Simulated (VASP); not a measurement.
# Mg3ZnSi4P8 (P1) in VASP: a series of runs

The runs below take Mg3ZnSi4P8 through single point, with PBEsol.

All numbers are computed with VASP 6.6.1; they aren't measurements. Logs are shortened: lines on timing, memory, paths and dates and some standing lists are left out, and cuts for length are marked.

**1. The cell of the first run**

The typed cell holds 64 atoms: a = 11.276 Å, b = 11.276 Å, c = 10.173 Å, α = 90.00°, β = 90.00°, γ = 90.00°.

**2. Single point, PBEsol**

Contents of INCAR:

```
ALGO = Normal ; EDIFF = 1E-6
ENCUT = 500 ; GGA = PS
GGA_COMPAT = False ; ISIF = 2
ISMEAR = -1 ; ISYM = -1
LASPH = True ; LCHARG = False
LREAL = Auto ; LWAVE = False
NBANDS = 186 ; NELM = 120
PREC = Accurate ; SIGMA = 0.05
```

Contents of KPOINTS:

```
explicit points
1
Reciprocal
  0.25000000   0.25000000   0.25000000 1
```

Contents of POSCAR:

```
Mg3ZnSi4P8
1.0
   11.2755850000     -0.0000660000     -0.0000140000
   -0.0000660000     11.2755850000     -0.0000140000
   -0.0000120000     -0.0000120000     10.1729590000
Zn Mg Si P
4 12 16 32
Direct
    0.0010760000      0.0015960000      0.0005010000
    0.4989780000      0.7524450000      0.2474190000
    0.2516040000      0.0018310000      0.7529250000
    0.2516960000      0.2499680000      0.5029340000
    0.0020640000      0.5007440000      0.0011490000
    0.5009610000      0.0025240000      0.0002330000
    0.5010490000      0.5000630000      0.9970030000
    0.0026250000      0.2502100000      0.2486850000
    0.0007540000      0.7510930000      0.2493230000
    0.5002040000      0.2516380000      0.2501340000
    0.2504150000      0.5023060000      0.7495760000
    0.7492080000      0.0011170000      0.7502780000
    0.7509020000      0.4994080000      0.7493730000
    0.2503770000      0.7493820000      0.4994810000
    0.7527600000      0.2497840000      0.4983780000
    0.7530760000      0.7515170000      0.4967730000
    0.0000390000      0.0024290000      0.4992090000
    0.9994310000      0.4989930000      0.5002570000
    0.5035790000      0.0002400000      0.5003070000
    0.4967930000      0.5011170000      0.4981410000
    0.2522880000      0.0019710000      0.2518120000
    0.2473710000      0.5007920000      0.2483500000
    0.7490630000      0.0000400000      0.2491490000
    0.7492090000      0.5011500000      0.2489460000
    0.2529960000      0.2486080000      0.9993520000
    0.2527710000      0.7498590000      0.0013900000
    0.7528830000      0.2533180000      0.9999200000
    0.7498380000      0.7487170000      0.9994150000
    0.0013650000      0.2482870000      0.7493030000
    0.0017190000      0.7530150000      0.7520910000
    0.5007490000      0.2488220000      0.7512950000
    0.4981270000      0.7505940000      0.7508650000
    0.1422230000      0.1234740000      0.1233780000
    0.1423890000      0.6247730000      0.1262250000
    0.6418070000      0.1229910000      0.1241580000
    0.6406660000      0.6213390000      0.1263280000
    0.1106230000      0.1235470000      0.6253780000
    0.1077300000      0.6259520000      0.6250490000
    0.6069540000      0.1259580000      0.6276530000
    0.6078970000      0.6219600000      0.6269630000
    0.3557300000      0.3737180000      0.1284890000
    0.3587860000      0.8751740000      0.1264690000
    0.8550290000      0.3756000000      0.1272540000
    0.8564810000      0.8763220000      0.1260170000
    0.3730790000      0.1078860000      0.3749940000
    0.3740880000      0.6095830000      0.3733520000
    0.8764240000      0.1069970000      0.3724710000
    0.8734310000      0.6046990000      0.3784260000
    0.1251620000      0.3919310000      0.3732970000
    0.1238350000      0.8951750000      0.3720980000
    0.6266070000      0.3949360000      0.3749700000
    0.6210050000      0.8939870000      0.3769890000
    0.1252760000      0.3577910000      0.8764980000
    0.1271430000      0.8575050000      0.8747250000
    0.6247120000      0.3555990000      0.8719570000
    0.6237910000      0.8556710000      0.8756230000
    0.3942030000      0.3752550000      0.6264470000
    0.3916530000      0.8772410000      0.6238980000
    0.8956830000      0.3747520000      0.6214110000
    0.8930120000      0.8685440000      0.6257730000
    0.3761280000      0.1401150000      0.8760300000
    0.3748710000      0.6429190000      0.8774990000
    0.8769470000      0.1424100000      0.8758940000
    0.8770820000      0.6419150000      0.8772050000
```

Potentials or basis: VASP PAW PBE potentials, release 64 (Zn, Mg, Si, P).

The run is started by

```sh
cat potpaw_PBE.64/Zn/POTCAR potpaw_PBE.64/Mg/POTCAR potpaw_PBE.64/Si/POTCAR potpaw_PBE.64/P/POTCAR > POTCAR
mpirun -np 1 vasp_std > vasp.out
```

OUTCAR:

```text
EDIFF = 1E-6
   ENCUT = 500
   GGA = PS
   ISIF = 2
   ISMEAR = -1
   ISYM = -1
   LASPH = True
   LREAL = Auto
   NELM = 120
   PREC = Accurate

 ion  position               nearest neighbor table
   1  0.001  0.002  0.001-  33 2.45  63 2.47  44 2.51  54 2.51
   2  0.499  0.752  0.247-  42 2.43  52 2.49  46 2.49  36 2.50
   3  0.252  0.002  0.753-  61 2.44  37 2.47  54 2.48  58 2.49
   4  0.252  0.250  0.503-  37 2.47  45 2.48  57 2.48  49 2.52
   5  0.002  0.501  0.001-  34 2.47  64 2.47  53 2.48  43 2.53
   6  0.501  0.003  0.000-  35 2.44  61 2.45  56 2.50  42 2.51
[... 56 lines left out ...]
  63  0.877  0.142  0.876-  29 2.25  27 2.26   1 2.47  12 2.50
  64  0.877  0.642  0.877-  28 2.25  30 2.27   5 2.47  13 2.51

IMPORTANT INFORMATION: All symmetrisations will be switched off!
NOSYMM: (Re-)initialisation of all symmetry stuff for point group C_1.

----------------------------------------------------------------------------------------

                                     Primitive cell

  volume of cell :    1293.3780

  direct lattice vectors                    reciprocal lattice vectors
    11.275585000 -0.000066000 -0.000014000     0.088687195  0.000000519  0.000000105
    -0.000066000 11.275585000 -0.000014000     0.000000519  0.088687195  0.000000105
    -0.000012000 -0.000012000 10.172959000     0.000000122  0.000000122  0.098299816

  length of vectors
    11.275585000 11.275585000 10.172959000     0.088687195  0.088687195  0.098299816

  position of ions in fractional coordinates (direct lattice)
     0.001076000  0.001596000  0.000501000
     0.498978000  0.752445000  0.247419000
     0.251604000  0.001831000  0.752925000
     0.251696000  0.249968000  0.502934000
     0.002064000  0.500744000  0.001149000
     0.500961000  0.002524000  0.000233000
[... 56 lines left out ...]
     0.876947000  0.142410000  0.875894000
     0.877082000  0.641915000  0.877205000

  ion indices of the primitive-cell ions
   primitive index   ion index
                 1           1
                 2           2
                 3           3
                 4           4
                 5           5
                 6           6
[... 56 lines left out ...]
                63          63
                64          64

----------------------------------------------------------------------------------------

 KPOINTS: explicit points

Read explicit list of k-points.

 Found      1 k-points:

 Following reciprocal coordinates:
            Coordinates               Weight
  0.250000  0.250000  0.250000      1.000000
   k-points           NKPTS =      1   k-points in BZ     NKDIM =      1   number of bands    NBANDS=    186
   number of dos      NEDOS =    301   number of ions     NIONS =     64
   total plane-waves  NPLWV = 564480
   dimension x,y,z NGX =    84 NGY =   84 NGZ =   80
   dimension x,y,z NGXF=   168 NGYF=  168 NGZF=  160
   ions per type =               4  12  16  32
   NGX,Y,Z   is equivalent  to a cutoff of  12.38, 12.38, 13.07 a.u.
   NGXF,Y,Z  is equivalent  to a cutoff of  24.77, 24.77, 26.15 a.u.
 SYSTEM =  unknown system
   PREC   = accura    normal or accurate (medium, high low for compatibility)
   ISTART =      0    job   : 0-new  1-cont  2-samecut
   ICHARG =      2    charge: 1-file 2-atom 10-const
   ISPIN  =      1    spin polarized calculation?
   LNONCOLLINEAR =      F non collinear calculations
   LSORBIT =      F    spin-orbit coupling
   LASPH  =      T    aspherical Exc in radial PAW
   ENCUT  =  500.0 eV  36.75 Ry    6.06 a.u.  20.56 20.56 18.55*2*pi/ulx,y,z
   NELM   =    120;   NELMIN=  2; NELMDL= -5     # of ELM steps
   EDIFF  = 0.1E-05   stopping-criterion for ELM
   LREAL  =      T    real-space projection
   EDIFFG = 0.1E-04   stopping-criterion for IOM
   NSW    =      0    number of steps for IOM
   IBRION =     -1    ionic relax: 0-MD 1-quasi-New 2-CG
   NFREE  =      0    steps in history (QN), initial steepest desc. (CG)
   ISIF   =      2    stress and relaxation
   ISYM   =     -1    0-nonsym 1-usesym 2-fastsym
[... 1 lines left out ...]
   TEBEG  =    0.0;   TEEND  =   0.0 temperature during run
   PSTRESS=    0.0 pullay stress
   NELECT =     296.0000    total number of electrons
   NUPDOWN=      -1.0000    fix difference up-down
   EMIN   =  10.00;   EMAX   =-10.00  energy-range for DOS
   EFERMI =   0.00;   METHOD = LEGACY
   ISMEAR =    -1;   SIGMA  =   0.05  broadening in eV -4-tet -1-fermi 0-gaus
   EFERMI_NEDOS =   21; number of points for ismear=-14 and -15
   IALGO  =     38    algorithm
   IMIX   =      4    mixing-type and parameters
     AMIX     =   0.40;   BMIX     =  1.00
     AMIX_MAG =   1.60;   BMIX_MAG =  1.00
  volume/ion in A,a.u.               =      20.21       136.38
  Fermi-wavevector in a.u.,A,eV,Ry     =   1.001375  1.892325 13.643278  1.002753
  Thomas-Fermi vector in A             =   2.133793
   LORBIT       =      0    0 simple, 1 ext, 2 COOP (PROOUT), +10 PAW based schemes
   GGA     = PS    functional components
   LHFCALC =     F    Hartree Fock is set to
   AEXX    =    0.0000 exact exchange contribution
   IVDW    =     0    specifies the selected vdW correction
   LEPSILON=     F    determine dielectric tensor
   LRPA    =     F    only Hartree local field effects (RPA)
 non-spin polarized calculation
  energy-cutoff  :      500.00
  volume of cell :     1293.38
 maximum number of plane-waves:     32857
 NGX is ok and might be reduce to    84
   NGX = 41   NGY = 41   NGZ = 37

 number of electron     295.9999994 magnetization

 Free energy of the ion-electron system (eV)
  ---------------------------------------------------
  ext. energy  EPLUGINS =         0.00000000
  ---------------------------------------------------
  free energy    TOTEN  =      -326.70769771 eV

  energy without entropy =     -326.70769762  energy(sigma->0) =     -326.70769766

 E-fermi :   4.8287     XC(G=0):  -9.4200

 val. band max:        3.9432560469   @ k =   0.2500   0.2500   0.2500
 cond. band min:       5.7083474432   @ k =   0.2500   0.2500   0.2500
 fundamental gap:      1.7650913962
 Fermi energy:         4.8286692616

 k-point     1 :       0.2500    0.2500    0.2500
  band No.  band energies     occupation
      1      -8.2846      2.00000
      2      -7.9972      2.00000
      3      -7.9353      2.00000
      4      -7.8104      2.00000
      5      -7.6862      2.00000
      6      -7.6695      2.00000
[... 152 lines left out ...]
    159       6.6182      0.00000
    160       6.6846      0.00000
 [bands above 160 left out]

------------------------ aborting loop because EDIFF is reached ----------------------------------------

  FORCE on cell =-STRESS in cart. coord.  units (eV):
  Direction    XX          YY          ZZ          XY          YZ          ZX
  --------------------------------------------------------------------------------------
  -------------------------------------------------------------------------------------
  Total        1.0221272      1.1265472      4.4023742     -5.3628112     -1.8416953     -1.6156638
  in kB        1.2661643      1.3955150      5.4534593     -6.6432046     -2.2814077     -2.0014102
  external PRESSURE =       2.7050462 kB  Pullay stress =       0.0000000 kB

 VOLUME and BASIS-vectors are now :
 -----------------------------------------------------------------------------
  energy-cutoff  :      500.00
  volume of cell :     1293.38
      direct lattice vectors                 reciprocal lattice vectors
    11.275585000 -0.000066000 -0.000014000     0.088687195  0.000000519  0.000000105
    -0.000066000 11.275585000 -0.000014000     0.000000519  0.088687195  0.000000105
    -0.000012000 -0.000012000 10.172959000     0.000000122  0.000000122  0.098299816

 POSITION                                       TOTAL-FORCE (eV/Angst)
 -----------------------------------------------------------------------------------
      0.01213      0.01800      0.00510         0.030519     -0.139438      0.010986
      5.62622      8.48422      2.51697         0.037419     -0.149997      0.121030
      2.83697      0.02062      7.65947        -0.028725     -0.126182     -0.122286
      2.83800      2.81851      5.11632        -0.018901      0.044411     -0.070848
      0.02324      5.64618      0.01168        -0.167847     -0.227569      0.058692
      5.64863      0.02843      0.00236        -0.043269     -0.496056     -0.013617
[... 56 lines left out ...]
      9.88807      1.60569      8.91042         0.314965     -0.219503      0.302002
      9.88956      7.23790      8.92375         0.009042      0.501128     -0.118884
 -----------------------------------------------------------------------------------
    total drift:                               -0.001732     -0.012518     -0.002757

  FREE ENERGIE OF THE ION-ELECTRON SYSTEM (eV)
  ---------------------------------------------------
  free  energy   TOTEN  =      -326.7076977069 eV

  energy  without entropy=     -326.7076976194  energy(sigma->0) =     -326.70769766
```

Run time: 9.5 min. Hardware: 1 thread of AMD EPYC 7R13 (Zen 3), shared host; peak memory 1.1 GiB.

What came out:

* Free energy: -326.7077 eV
* Pressure: 0.3 GPa
* Largest force: 1.265 eV/Å
* Band gap on the k mesh: 1.76 eV

Forces in eV/Å, atoms in the order of the input:
```
Zn   0.031 -0.139  0.011
Zn   0.037 -0.150  0.121
Zn  -0.029 -0.126 -0.122
Zn  -0.019  0.044 -0.071
Mg  -0.168 -0.228  0.059
Mg  -0.043 -0.496 -0.014
Mg  -0.242 -0.296  0.157
Mg  -0.138 -0.088 -0.085
Mg  -0.222 -0.124  0.137
Mg   0.064 -0.127  0.127
Mg  -0.109 -0.224  0.016
Mg   0.156 -0.316  0.057
Mg   0.156 -0.084 -0.028
Mg  -0.189  0.289 -0.057
Mg  -0.233 -0.032  0.000
Mg  -0.567 -0.243  0.103
Si   0.042 -0.602  0.189
Si   0.582  0.276 -0.090
Si  -0.905  0.502  0.302
Si   0.575  0.002  0.014
Si  -0.476 -0.272 -0.259
Si   0.441 -0.065  0.243
Si  -0.102  0.067  0.160
Si   0.105 -0.087  0.434
Si  -0.468  0.162  0.041
Si  -0.282  0.058  0.190
Si  -0.454 -0.572  0.055
Si  -0.092  0.088  0.200
Si   0.237  0.340  0.073
Si   0.066 -0.683 -0.031
Si  -0.319  0.015 -0.221
Si   0.215 -0.060 -0.243
P    0.112 -0.430 -0.340
P    0.382  0.349 -0.212
P    0.713  0.603 -0.064
P   -0.130  1.146  0.035
P    0.672  0.058  0.039
P   -0.527 -0.058 -0.007
P   -0.059 -0.058 -0.358
P   -0.676  0.433 -0.188
P   -0.125  0.148 -0.363
P    0.220 -0.325  0.252
P    0.116  0.108 -0.079
P    0.238  0.107 -0.576
P    0.133  0.424  0.683
P    0.377  0.023 -0.499
P   -0.236 -0.250  0.033
P    0.188 -0.120 -0.464
P    0.434 -0.109  0.654
P    0.137  0.223  0.271
P   -0.273  0.164  0.182
P    0.299 -0.568 -0.866
P    0.125 -0.566 -0.128
P    0.066  1.038  0.270
P    0.267 -0.208  0.293
P    0.072 -0.187  0.002
P   -0.462 -0.504 -0.322
P   -0.114  0.266  0.507
P    0.097 -0.389  0.544
P    0.397  1.173 -0.261
P   -0.481  0.046 -0.489
P    0.066  0.352 -0.200
P    0.315 -0.220  0.302
P    0.009  0.501 -0.119
```

Stress tensor (GPa, compression positive):
```
 0.13 -0.66 -0.20
-0.66  0.14 -0.23
-0.20 -0.23  0.55
```

Levels at points of the mesh, in eV from the valence-band top:
| k point | band 146 | band 147 | band 148 | band 149 | band 150 | band 151 |
| --- | --- | --- | --- | --- | --- | --- |
| (0.25, 0.25, 0.25) | -0.16 | -0.12 | 0.00 | 1.77 | 1.99 | 2.07 |

Caveat: the PAW data sets were made with another functional, which shifts forces and pressure a little; a shifted mesh leaves out Γ, where band edges can lie. A k mesh can miss the band edges.

[end of part 1 of 2]
